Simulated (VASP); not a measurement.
Here is a VASP 6.6.1 calculation.

File INCAR:

```
SYSTEM = RaB
PREC = Accurate
ENCUT = 500
EDIFF = 1E-6
ISMEAR = 0
SIGMA = 0.05
LREAL = .FALSE.
LASPH = .TRUE.
NELM = 120
ALGO = Normal
ISIF = 2
LWAVE = .FALSE.
LCHARG = .FALSE.
GGA = PE
NBANDS = 14
GGA_COMPAT = .FALSE.
```

The input KPOINTS:

```
regular mesh
0
G
  6 6 4
  0 0 0
```

File POSCAR:

```
RaB
1.0
    4.3702854043      0.0000000000      0.0000000000
   -2.1851427022      3.7847781819      0.0000000000
    0.0000000000      0.0000000000      3.9083354992
Ra B
1 1
Direct
    0.0000000000      0.0000000000      0.0000000000
    0.6666666667      0.3333333333      0.5000000000
```

Potentials or basis: VASP PAW PBE potentials, release 64 (Ra_sv, B).

The run is started by

```sh
$ cat potpaw_PBE.64/Ra_sv/POTCAR potpaw_PBE.64/B/POTCAR > POTCAR
$ mpirun -np 1 vasp_std > vasp.out
```

Q: Estimate the band gap on the k mesh.

A: Zero (an odd number of electrons rules out a gap without spin polarisation).

Q: Predict the pressure.

A: -0.8 GPa.

Caveat: the k points lie up to 0.40 Å⁻¹ apart, too coarse for converged energies and pressures of a metal; spin-orbit coupling is left out, which moves the levels of the heavy elements; an odd number of electrons without spin polarisation forces a metal; a magnetic or distorted state may lie lower.

Run time: the PBE single point behind this (2 atoms in its input) took 30 s of wall time on one MPI rank of Intel Xeon 8259CL. The host was shared with other jobs.
